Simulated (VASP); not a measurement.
A run of VASP 6.6.1:

INCAR

```
PREC = Accurate ; ENCUT = 520
EDIFF = 1E-6 ; ISMEAR = 0
SIGMA = 0.1 ; LREAL = F
LASPH = T ; NELM = 100
ALGO = Normal ; ISIF = 2
LWAVE = F ; LCHARG = F
GGA = PE ; NBANDS = 25
```

Contents of KPOINTS:

```
Automatic mesh
0
Gamma
  10 10 6
```

The input POSCAR:

```
ScAl2P3
1.0
    3.6632314818      0.0000000000      0.0000000000
    0.0000000000      3.6632314818      0.0000000000
    0.0000000000      0.0000000000      8.4051979498
Sc Al P
1 2 3
Direct
    0.0000000000      0.0000000000      0.8535442304
    0.0000000000      0.0000000000      0.2751295074
    0.5000000000      0.5000000000      0.6211835536
    0.0000000000      0.0000000000      0.5466709983
    0.0000000000      0.5000000000      0.0829712252
    0.5000000000      0.0000000000      0.0829712252
```

Potentials or basis: VASP PAW PBE potentials, release 64 (Sc_sv, Al, P).

Launch:

```bash
$ cat potpaw_PBE.64/Sc_sv/POTCAR potpaw_PBE.64/Al/POTCAR potpaw_PBE.64/P/POTCAR > POTCAR
$ mpirun -np 1 vasp_std > vasp.out
```

Hardware: 1 thread of Intel(R) Xeon(R) Platinum 8375C CPU @ 2.90GHz (Ice Lake), on a shared host.

Question: Estimate the wall time of this run.

Answer: It took 2.7 min on 1 thread of Intel(R) Xeon(R) Platinum 8375C CPU @ 2.90GHz (Ice Lake), with other jobs on the host, peak memory 0.36 GiB. Counts: scf iterations 14, k points 84.
